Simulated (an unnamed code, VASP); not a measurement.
**ZnF2: VASP beside the unnamed code**

```
Zn F
1.0
     4.64121    0.00000    0.00000
     0.00000    4.64121    0.00000
     0.00000    0.00000    3.09145
Zn F
2 4
Direct
  0.50000 0.50000 0.50000
  0.00000 0.00000 0.00000
  0.80240 0.19760 0.50000
  0.69760 0.69760 0.00000
  0.19760 0.80240 0.50000
  0.30240 0.30240 0.00000
```

Change from the starting cell: volume scaled by 0.96.

Alike in both runs: task single point; functional PBEsol; k mesh 6 × 6 × 9; occupations fermi-dirac, width 0.05 eV; no spin polarisation.

|  | VASP | unnamed code |
| --- | --- | --- |
| version | VASP 6.6.1 | unnamed code |
| potentials or method | VASP PAW PBE potentials, release 64 (Zn, F), cutoff 600 eV | all-electron LAPW, scalar-relativistic |

VASP gave:

| Quantity | Value |
| --- | --- |
| gap on the k mesh at the Fermi level (eV) | 3.39 |
| least direct gap on the mesh (eV) | 3.39 |
| pressure (GPa) | 6.3 |
| traceless stress, the component that is largest in VASP (GPa) | 0.58 |
| rms of the force components (eV/Å) | 0.001 |

Question: What did the unnamed code give for the same quantities?

Answer: gap on the k mesh at the Fermi level (eV): 3.50; least direct gap on the mesh (eV): 3.50; pressure (GPa): 5.4; traceless stress, the component that is largest in VASP (GPa): 0.35; rms of the force components (eV/Å): 0.007.

VASP's potentials were made for PBE, not for PBEsol. Atom by atom the forces differ by 0.005 eV/Å (rms over components). The unnamed code ran all-electron here, and VASP with PAW potentials.

How long it took:

- unnamed code: 26 s of wall time on 4 threads of an Intel Xeon Platinum 8375C (Ice Lake), started by `dft run input.yaml --threads 4 --pin off --max-ram 12288MiB --backend cpu --events-out ev --progress --plain --runs-dir out`.

Each run was timed once on a host shared with other jobs, which can slow it. A time includes anything else that the run computed. The unnamed code was a development build.
